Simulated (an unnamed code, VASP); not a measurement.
Two plane-wave programs on TiAl2

```
CELL_PARAMETERS angstrom
1.96939 -6.07858 0.00000
1.96939 6.07858 0.00000
0.00000 0.00000 4.01825
ATOMIC_POSITIONS crystal
Ti 0.65633 0.34367 0.00000
Ti 0.34367 0.65633 0.00000
Al 0.00000 0.00000 0.00000
Al 0.82728 0.17272 0.50000
Al 0.17272 0.82728 0.50000
Al 0.50000 0.50000 0.50000
```

Alike in both runs: functional r2SCAN; k mesh 8 × 8 × 8; occupations fermi-dirac, width 0.1 eV; no spin polarisation.

The unnamed code relaxed the structure, and its values are those at the end. VASP's run is a single point on that final structure, the one shown.

```csv
,VASP,unnamed code
version,VASP 6.6.1,unnamed code
potentials or method,"VASP PAW PBE potentials, release 64 (Ti_sv, Al)",PAW plane waves
plane-wave cutoff (eV),520,500
valence electrons in the cell,36,36
```

|  | VASP | unnamed code | unnamed code less VASP |
| --- | --- | --- | --- |
| pressure (GPa) | -2.3 | -2.3 | 0.00 |

VASP's potentials were made for PBE, not for r2SCAN. The unnamed code's warnings: stress scf threshold loose.

Time and hardware:

- unnamed code: 49 s of wall time on 2 threads of an Intel Xeon Platinum 8488C (Sapphire Rapids), started by `dft run input.yaml --threads 2 --pin off --max-ram 5632MiB --backend cpu --events-out ev --progress --plain --runs-dir out`.

Each run was timed once on a host shared with other jobs, which can slow it. The unnamed code's time covers its whole relaxation, of 3 steps. The unnamed code was a development build. These times show the scale of the cost.
